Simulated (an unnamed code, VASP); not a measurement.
LaTl3: VASP beside the unnamed code

```xyz
4
Lattice="4.9018 0.0000 0.0000 0.0000 4.9018 0.0000 0.0000 0.0000 4.9018" Properties=species:S:1:pos:R:3 pbc="T T T"
La    0.0000    0.0000    0.0000
Tl    0.0000    2.4509    2.4509
Tl    2.4509    0.0000    2.4509
Tl    2.4509    2.4509    0.0000
```

Alike in both runs: task relaxation of cell and atoms; functional PBEsol; k mesh 10 × 10 × 10; occupations gaussian, width 0.1 eV; no spin polarisation.

|  | VASP | unnamed code |
| --- | --- | --- |
| version | VASP 6.6.1 | unnamed code |
| potentials or method | VASP PAW PBE potentials, release 64 (La, Tl_d) | scalar-relativistic, plane waves, PAW |
| plane-wave cutoff (eV) | 600 | 420 |
| valence electrons in the cell | 50 | 50 |

The unnamed code gave:

* gap on the k mesh at the Fermi level, each at its own relaxed structure (eV): none
* relaxed volume (Å³/atom): 27.53
* relaxed length of the cell vector where the two differ most in proportion (Å): 4.793

Question: Which values does VASP return?

Answer: gap on the k mesh at the Fermi level, each at its own relaxed structure (eV): none; relaxed volume (Å³/atom): 27.51; relaxed length of the cell vector where the two differ most in proportion (Å): 4.792.

VASP's potentials were made for PBE, not for PBEsol. A gap of «none» marks a metal or a gap that the smearing closes.

Neither program's run includes spin-orbit coupling.

Cost of the runs:

- unnamed code: 59 s of wall time on 2 threads (processor not recorded), started by `dft run input.yaml --threads 2 --pin off --max-ram 5120MiB --backend cpu --events-out ev --progress --plain --runs-dir out`.

Each time is that of a single run on a shared host, so it is rough. The unnamed code's time covers its whole relaxation, of 5 steps. The unnamed code was a development build. These times show the scale of the cost.
